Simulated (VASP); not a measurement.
Here is a VASP 6.6.1 calculation.

The input INCAR:

```
SYSTEM = BeAl4Tl2
ALGO = Normal
EDIFF = 1E-6
ENCUT = 600
GGA = PE
GGA_COMPAT = .FALSE.
ISIF = 2
ISMEAR = 0
LASPH = .TRUE.
LCHARG = .FALSE.
LREAL = .FALSE.
LWAVE = .FALSE.
NBANDS = 29
NELM = 120
PREC = Accurate
SIGMA = 0.2
```

File KPOINTS:

```
k-points
0
G
  4 4 3
  0 0 0
```

File POSCAR:

```
BeAl4Tl2
1.0
    5.4984750911     -0.0000000030      0.0000000000
   -2.7492375430      4.7618191125      0.0000000000
    0.0000000000      0.0000000000      5.4598792427
Be Al Tl
1 4 2
Direct
    0.0000000000      0.0000000000      0.0000000000
    0.0000000000      0.0000000000      0.5000000000
    0.5000000000      0.0000000000      0.0000000000
    0.0000000000      0.5000000000      0.0000000000
    0.5000000000      0.5000000000      0.0000000000
    0.3333333333      0.6666666667      0.4960297215
    0.6666666667      0.3333333333      0.5039702785
```

Potentials or basis: VASP PAW PBE potentials, release 64 (Be, Al, Tl_d).

The run is started by

```bash
$ cat potpaw_PBE.64/Be/POTCAR potpaw_PBE.64/Al/POTCAR potpaw_PBE.64/Tl_d/POTCAR > POTCAR
$ mpirun -np 1 vasp_std > vasp.out
```

(1) Estimate the band gap on the k mesh.

(2) Predict the pressure.

(3) Estimate the largest force.

Answers

(1) zero (bands 20 and 21 overlap by 1.87 eV).

(2) -0.2 GPa.

(3) 0.063 eV/Å.

Caveat: the k points lie up to 0.38 Å⁻¹ apart, too coarse for converged energies and pressures of a metal; spin-orbit coupling is left out, which moves the levels of the heavy elements.

Time and hardware: the PBE single point behind this (7 atoms in its input) took 51 s on one MPI rank of Intel Xeon 8481C. The host was shared, so the time is rough.
